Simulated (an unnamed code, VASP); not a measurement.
## InGa2As3 in VASP and in the unnamed code

```
In Ga As
1.0
    -2.07908    2.07908    8.88284
     2.07908   -2.07908    8.88284
     2.07908    2.07908   -8.88284
In Ga As
1 2 3
Direct
  0.75000 0.25000 0.50000
  0.42063 0.92063 0.50000
  0.07937 0.57937 0.50000
  0.84200 0.84200 0.00000
  0.50000 0.50000 0.00000
  0.15800 0.15800 0.00000
```

Alike in both runs: functional PBE; k mesh 12 × 12 × 12; occupations gaussian, width 0.1 eV; no spin polarisation.

The unnamed code relaxed the structure, and its values are those at the end. VASP's run is a single point on that final structure, the one shown.

|  | VASP | unnamed code |
| --- | --- | --- |
| version | VASP 6.6.1 | unnamed code |
| potentials or method | VASP PAW PBE potentials, release 64 (In_d, Ga_d, As) | scalar-relativistic, plane waves, PAW |
| plane-wave cutoff (eV) | 520 | 420 |
| valence electrons in the cell | 54 | 84 |

```csv
,VASP,unnamed code,unnamed code less VASP
gap on the k mesh at the Fermi level (eV),none,none,-
pressure (GPa),0.1,0.0,-0.12
rms of the force components (eV/Å),0.003,0.001,-0.0024
```

A gap of «none» marks a metal or a gap that the smearing closes. With one functional, cell and mesh, what is left measures potentials, basis and numerics. VASP's potentials hold 54 valence electrons a cell and the unnamed code's 84, so a difference there can come from the potentials and not from the codes.

Cost of the runs:

- unnamed code: 10 min of wall time on 1 thread of an Arm Neoverse V1, started by `dft run input.yaml --threads 1 --pin off --max-ram 2560MiB --backend cpu --events-out ev --progress --plain --runs-dir out`.

Each run was timed once on a host shared with other jobs, which can slow it. The unnamed code's time covers its whole relaxation, of 4 steps. The unnamed code was a development build.
